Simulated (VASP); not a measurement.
# CsBe3Cr in VASP: single point with LDA

Aim: the single point of CsBe3Cr with LDA.

All numbers are computed with VASP 6.6.1; they aren't measurements. Logs are shortened: lines on timing, memory, paths and dates and some standing lists are left out, and cuts for length are marked.

## Step 1: The cell of the first run

The typed cell holds 10 atoms: a = 6.265 Å, b = 6.265 Å, c = 5.371 Å, α = 90.00°, β = 90.00°, γ = 60.00°.

## Step 2: Single point, LDA

INCAR

```
SYSTEM = CsBe3Cr
ALGO = Normal
EDIFF = 1E-7
ENCUT = 520
ISIF = 2
ISMEAR = -1
LASPH = .TRUE.
LCHARG = .FALSE.
LREAL = .FALSE.
LWAVE = .FALSE.
NBANDS = 38
NELM = 80
PREC = Accurate
SIGMA = 0.1
```

KPOINTS

```
k-points
0
G
  6 6 6
  0 0 0
```

POSCAR

```
CsBe3Cr
1.0
    3.1322850000      5.4252750000      0.0000000000
   -3.1322850000      5.4252750000      0.0000000000
    0.0000000000      0.0000000000      5.3712820000
Be Cr Cs
6 2 2
Direct
    0.1614000000      0.6772000000      0.2715000000
    0.3228000000      0.8386000000      0.7715000000
    0.1614000000      0.1614000000      0.2715000000
    0.8386000000      0.3228000000      0.7715000000
    0.6772000000      0.1614000000      0.2715000000
    0.8386000000      0.8386000000      0.7715000000
    0.0000000000      0.0000000000      0.9954000000
    0.0000000000      0.0000000000      0.4954000000
    0.3333000000      0.3334000000      0.7500000000
    0.6666000000      0.6667000000      0.2500000000
```

Potentials or basis: VASP PAW LDA potentials, release 64 (Be, Cr_pv, Cs_sv).

Command:

```
> cat potpaw_LDA.64/Be/POTCAR potpaw_LDA.64/Cr_pv/POTCAR potpaw_LDA.64/Cs_sv/POTCAR > POTCAR
> mpirun -np 1 vasp_std > vasp.out
```

OUTCAR:

```text
SYSTEM = CsBe3Cr
   EDIFF = 1E-7
   ENCUT = 520
   ISIF = 2
   ISMEAR = -1
   LASPH = .TRUE.
   LREAL = .FALSE.
   NELM = 80
   PREC = Accurate

 ion  position               nearest neighbor table
   1  0.161  0.677  0.272-   8 2.12   7 2.29
   2  0.323  0.839  0.772-   7 2.12   8 2.29
   3  0.161  0.161  0.272-   8 2.12   7 2.29
   4  0.839  0.323  0.772-   7 2.12   8 2.29
   5  0.677  0.161  0.272-   8 2.12   7 2.29
   6  0.839  0.839  0.772-   7 2.12   8 2.29
   7  0.000  0.000  0.995-   6 2.12   4 2.12   2 2.12   3 2.29   5 2.29   1 2.29   8 2.69   8 2.69

   8  0.000  0.000  0.495-   3 2.12   1 2.12   5 2.12   6 2.29   2 2.29   4 2.29   7 2.69   7 2.69

   9  0.333  0.333  0.750-
  10  0.667  0.667  0.250-

  LATTYP: Found a hexagonal cell.
 ALAT       =     6.2645684725
 C/A-ratio  =     0.8574065434

  Lattice vectors:

 A1 = (   3.1322850000,  -5.4252750000,   0.0000000000)
 A2 = (   3.1322850000,   5.4252750000,   0.0000000000)
 A3 = (   0.0000000000,   0.0000000000,   5.3712820000)

Analysis of symmetry for initial positions (statically):
=====================================================================
 Subroutine PRICEL returns:
 Original cell was already a primitive cell.

 Routine SETGRP: Setting up the symmetry group for a
 hexagonal supercell.

 Subroutine GETGRP returns: Found  2 space group operations
 (whereof  1 operations were pure point group operations)
 out of a pool of 24 trial point group operations.

The static configuration has the point symmetry C_1 .
 The point group associated with its full space group is C_1h.

Analysis of symmetry for dynamics (positions and initial velocities):
=====================================================================
 Subroutine PRICEL returns:
 Original cell was already a primitive cell.

 Routine SETGRP: Setting up the symmetry group for a
 hexagonal supercell.

 Subroutine GETGRP returns: Found  2 space group operations
 (whereof  1 operations were pure point group operations)
 out of a pool of 24 trial point group operations.

The dynamic configuration has the point symmetry C_1 .
 The point group associated with its full space group is C_1h.

 Subroutine INISYM returns: Found  2 space group operations
 (whereof  1 operations are pure point group operations),
 and found     1 'primitive' translations

----------------------------------------------------------------------------------------

                                     Primitive cell

  volume of cell :     182.5538

  direct lattice vectors                    reciprocal lattice vectors
     3.132285000  5.425275000  0.000000000     0.159627875  0.092161227  0.000000000
    -3.132285000  5.425275000  0.000000000    -0.159627875  0.092161227  0.000000000
     0.000000000  0.000000000  5.371282000     0.000000000  0.000000000  0.186175293

  length of vectors
     6.264568473  6.264568473  5.371282000     0.184322409  0.184322409  0.186175293

  position of ions in fractional coordinates (direct lattice)
     0.161400000  0.677200000  0.271500000
     0.322800000  0.838600000  0.771500000
     0.161400000  0.161400000  0.271500000
     0.838600000  0.322800000  0.771500000
     0.677200000  0.161400000  0.271500000
     0.838600000  0.838600000  0.771500000
     0.000000000  0.000000000  0.995400000
     0.000000000  0.000000000  0.495400000
     0.333300000  0.333400000  0.750000000
     0.666600000  0.666700000  0.250000000

  ion indices of the primitive-cell ions
   primitive index   ion index
                 1           1
                 2           2
                 3           3
                 4           4
                 5           5
                 6           6
                 7           7
                 8           8
                 9           9
                10          10

----------------------------------------------------------------------------------------

 KPOINTS: k-points

Automatic generation of k-mesh.
 Grid dimensions read from file:
 generate k-points for:    6    6    6

 Generating k-lattice:

  Cartesian coordinates                     Fractional coordinates (reciprocal lattice)
     0.026604646  0.015360204  0.000000000     0.166666667  0.000000000  0.000000000
    -0.026604646  0.015360204  0.000000000     0.000000000  0.166666667  0.000000000
     0.000000000  0.000000000  0.031029215     0.000000000  0.000000000  0.166666667

  Length of vectors
     0.030720401  0.030720401  0.031029215

  Shift w.r.t. Gamma in fractional coordinates (k-lattice)
     0.000000000  0.000000000  0.000000000

 Subroutine IBZKPT returns following result:
 ===========================================

 Found     68 irreducible k-points:

 Following reciprocal coordinates:
            Coordinates               Weight
  0.000000  0.000000  0.000000      1.000000
  0.166667  0.000000  0.000000      4.000000
  0.166667  0.166667  0.000000      2.000000
  0.333333 -0.000000  0.000000      4.000000
  0.333333  0.333333  0.000000      2.000000
  0.500000  0.000000  0.000000      2.000000
[... 16 lines left out ...]
  0.333333  0.166667  0.166667      4.000000
  0.166667  0.333333  0.166667      4.000000
 [... further k-points ...]
   k-points           NKPTS =     68   k-points in BZ     NKDIM =     68   number of bands    NBANDS=     38
   number of dos      NEDOS =    301   number of ions     NIONS =     10
   total plane-waves  NPLWV =  92160
   dimension x,y,z NGX =    48 NGY =   48 NGZ =   40
   dimension x,y,z NGXF=    96 NGYF=   96 NGZF=   80
   ions per type =               6   2   2
   NGX,Y,Z   is equivalent  to a cutoff of  12.74, 12.74, 12.38 a.u.
   NGXF,Y,Z  is equivalent  to a cutoff of  25.48, 25.48, 24.76 a.u.
 SYSTEM =  CsBe3Cr
   PREC   = accura    normal or accurate (medium, high low for compatibility)
   ISTART =      0    job   : 0-new  1-cont  2-samecut
   ICHARG =      2    charge: 1-file 2-atom 10-const
   ISPIN  =      1    spin polarized calculation?
   LNONCOLLINEAR =      F non collinear calculations
   LSORBIT =      F    spin-orbit coupling
   LASPH  =      T    aspherical Exc in radial PAW
   ENCUT  =  520.0 eV  38.22 Ry    6.18 a.u.  11.65 11.65  9.99*2*pi/ulx,y,z
   NELM   =     80;   NELMIN=  2; NELMDL= -5     # of ELM steps
   EDIFF  = 0.1E-06   stopping-criterion for ELM
   LREAL  =      F    real-space projection
   EDIFFG = 0.1E-05   stopping-criterion for IOM
   NSW    =      0    number of steps for IOM
   IBRION =     -1    ionic relax: 0-MD 1-quasi-New 2-CG
   NFREE  =      0    steps in history (QN), initial steepest desc. (CG)
   ISIF   =      2    stress and relaxation
   ISYM   =      2    0-nonsym 1-usesym 2-fastsym
   POTIM  = 0.5000    time-step for ionic-motion
   TEBEG  =    0.0;   TEEND  =   0.0 temperature during run
   PSTRESS=    0.0 pullay stress
   NELECT =      54.0000    total number of electrons
   NUPDOWN=      -1.0000    fix difference up-down
   EMIN   =  10.00;   EMAX   =-10.00  energy-range for DOS
   EFERMI =   0.00;   METHOD = LEGACY
   ISMEAR =    -1;   SIGMA  =   0.10  broadening in eV -4-tet -1-fermi 0-gaus
   EFERMI_NEDOS =   21; number of points for ismear=-14 and -15
   IALGO  =     38    algorithm
   IMIX   =      4    mixing-type and parameters
     AMIX     =   0.40;   BMIX     =  1.00
     AMIX_MAG =   1.60;   BMIX_MAG =  1.00
  volume/ion in A,a.u.               =      18.26       123.19
  Fermi-wavevector in a.u.,A,eV,Ry     =   1.090793  2.061300 16.188618  1.189830
  Thomas-Fermi vector in A             =   2.227025
   LORBIT       =      0    0 simple, 1 ext, 2 COOP (PROOUT), +10 PAW based schemes
   GGA     = CA    functional components
   LHFCALC =     F    Hartree Fock is set to
   AEXX    =    0.0000 exact exchange contribution
   IVDW    =     0    specifies the selected vdW correction
   LEPSILON=     F    determine dielectric tensor
   LRPA    =     F    only Hartree local field effects (RPA)
 non-spin polarized calculation
  energy-cutoff  :      520.00
  volume of cell :      182.55
 maximum number of plane-waves:      4964
 NGX is ok and might be reduce to    48
   NGX = 23   NGY = 23   NGZ = 19

 number of electron      53.9999980 magnetization

 Free energy of the ion-electron system (eV)
  ---------------------------------------------------
  ext. energy  EPLUGINS =         0.00000000
  ---------------------------------------------------
  free energy    TOTEN  =       -34.70476311 eV

  energy without entropy =      -34.36087139  energy(sigma->0) =      -34.53281725

 E-fermi :   3.3689     XC(G=0):  -9.6475

 val. band max:        3.3688502416   @ k =  -0.3333   0.3333   0.0000
 cond. band min:       3.3856026275   @ k =   0.3333  -0.0000   0.3333
 fundamental gap:      0.0167523859
 Fermi energy:         3.3689316047

 k-point     1 :       0.0000    0.0000    0.0000
  band No.  band energies     occupation
      1     -38.5167      2.00000
      2     -38.2114      2.00000
      3     -38.1830      2.00000
      4     -38.1829      2.00000
      5     -38.1482      2.00000
      6     -38.1482      2.00000
[... 30 lines left out ...]
     37       6.8803      0.00000
     38       6.8918      0.00000

 k-point     2 :       0.1667    0.0000    0.0000
  band No.  band energies     occupation
      1     -38.5167      2.00000
      2     -38.2114      2.00000
      3     -38.1829      2.00000
      4     -38.1829      2.00000
      5     -38.1482      2.00000
      6     -38.1482      2.00000
[... 30 lines left out ...]
     37       6.8252      0.00000
     38       7.2011      0.00000

 k-point     3 :       0.1667    0.1667    0.0000
  band No.  band energies     occupation
      1     -38.5167      2.00000
      2     -38.2114      2.00000
      3     -38.1829      2.00000
      4     -38.1829      2.00000
      5     -38.1482      2.00000
      6     -38.1482      2.00000
[... 30 lines left out ...]
     37       6.8252      0.00000
     38       7.2017      0.00000

 k-point     4 :       0.3333   -0.0000    0.0000
  band No.  band energies     occupation
      1     -38.5167      2.00000
      2     -38.2114      2.00000
      3     -38.1829      2.00000
      4     -38.1829      2.00000
      5     -38.1482      2.00000
      6     -38.1482      2.00000
[... 30 lines left out ...]
     37       6.6554      0.00000
     38       7.7884      0.00000
[... 703 lines left out ...]
      4     -38.1806      2.00000
      5     -38.1505      2.00000
      6     -38.1505      2.00000
[... 30 lines left out ...]
     37       6.7577      0.00000
     38       7.3185      0.00000

 k-point    23 :       0.3333    0.1667    0.1667
  band No.  band energies     occupation
      1     -38.4966      2.00000
      2     -38.2322      2.00000
      3     -38.1806      2.00000
      4     -38.1806      2.00000
      5     -38.1505      2.00000
      6     -38.1505      2.00000
[... 30 lines left out ...]
     37       6.8176      0.00000
     38       7.5094      0.00000

 k-point    24 :       0.1667    0.3333    0.1667
  band No.  band energies     occupation
      1     -38.4966      2.00000
      2     -38.2322      2.00000
      3     -38.1806      2.00000
      4     -38.1806      2.00000
      5     -38.1505      2.00000
      6     -38.1505      2.00000
[... 30 lines left out ...]
     37       6.8176      0.00000
     38       7.5094      0.00000

 [... further k-points ...]

------------------------ aborting loop because EDIFF is reached ----------------------------------------

  FORCE on cell =-STRESS in cart. coord.  units (eV):
  Direction    XX          YY          ZZ          XY          YZ          ZX
  --------------------------------------------------------------------------------------
  -------------------------------------------------------------------------------------
  Total        5.4945209      5.4918338      0.9667968      0.0000000      0.0000000     -0.0000876
  in kB       48.2224681     48.1988852      8.4850576      0.0000000      0.0000000     -0.0007691
  external PRESSURE =      34.9688036 kB  Pullay stress =       0.0000000 kB

 VOLUME and BASIS-vectors are now :
 -----------------------------------------------------------------------------
  energy-cutoff  :      520.00
  volume of cell :      182.55
      direct lattice vectors                 reciprocal lattice vectors
     3.132285000  5.425275000  0.000000000     0.159627875  0.092161227  0.000000000
    -3.132285000  5.425275000  0.000000000    -0.159627875  0.092161227  0.000000000
     0.000000000  0.000000000  5.371282000     0.000000000  0.000000000  0.186175293

 POSITION                                       TOTAL-FORCE (eV/Angst)
 -----------------------------------------------------------------------------------
     -1.61563      4.54964      1.45830         0.132585     -0.077493     -0.604860
     -1.61563      6.30091      4.14394         0.132585      0.077493     -0.604860
      0.00000      1.75128      1.45830        -0.000679      0.153843     -0.604802
      1.61563      6.30091      4.14394        -0.133046      0.076976     -0.604761
      1.61563      4.54964      1.45830        -0.133046     -0.076976     -0.604761
      0.00000      9.09927      4.14394        -0.000679     -0.153843     -0.604802
      0.00000      0.00000      5.34657        -0.000203      0.000005      1.394429
      0.00000      0.00000      2.66093        -0.000203     -0.000005      1.394429
     -0.00031      3.61703      4.02846         0.001343     -0.000798      0.419995
     -0.00031      7.23352      1.34282         0.001343      0.000798      0.419995
 -----------------------------------------------------------------------------------
    total drift:                               -0.000037     -0.000000      0.000602

  FREE ENERGIE OF THE ION-ELECTRON SYSTEM (eV)
  ---------------------------------------------------
  free  energy   TOTEN  =       -34.7047631120 eV

  energy  without entropy=      -34.3608713881  energy(sigma->0) =      -34.53281725
```

Wall time 7.7 min (1 thread of Intel Xeon Platinum 8259CL at 2.50GHz (Skylake/Cascade Lake), shared host); peak memory 0.51 GiB.

Results:

```yaml
Free_energy: -34.7048 eV
Pressure: 3.5 GPa
Largest_force: 1.394 eV/Å
Band_gap_on_the_k_mesh: zero (bands 27 and 28 overlap by 0.52 eV)
```

Forces on the atoms (eV/Å):
```
Be   0.133 -0.077 -0.605
Be   0.133  0.077 -0.605
Be  -0.001  0.154 -0.605
Be  -0.133  0.077 -0.605
Be  -0.133 -0.077 -0.605
Be  -0.001 -0.154 -0.605
Cr   0.000  0.000  1.394
Cr   0.000  0.000  1.394
Cs   0.001 -0.001  0.420
Cs   0.001  0.001  0.420
```

Caveat: the cell stands under pressure; spin-orbit coupling is left out, which moves the levels of the heavy elements; the run has no spin polarisation; forces of over 1 eV/Å act on the atoms, so gaps and moduli don't describe the material at rest. Spin polarisation is off, so any magnetic state and its effect on volume and gap are missing.
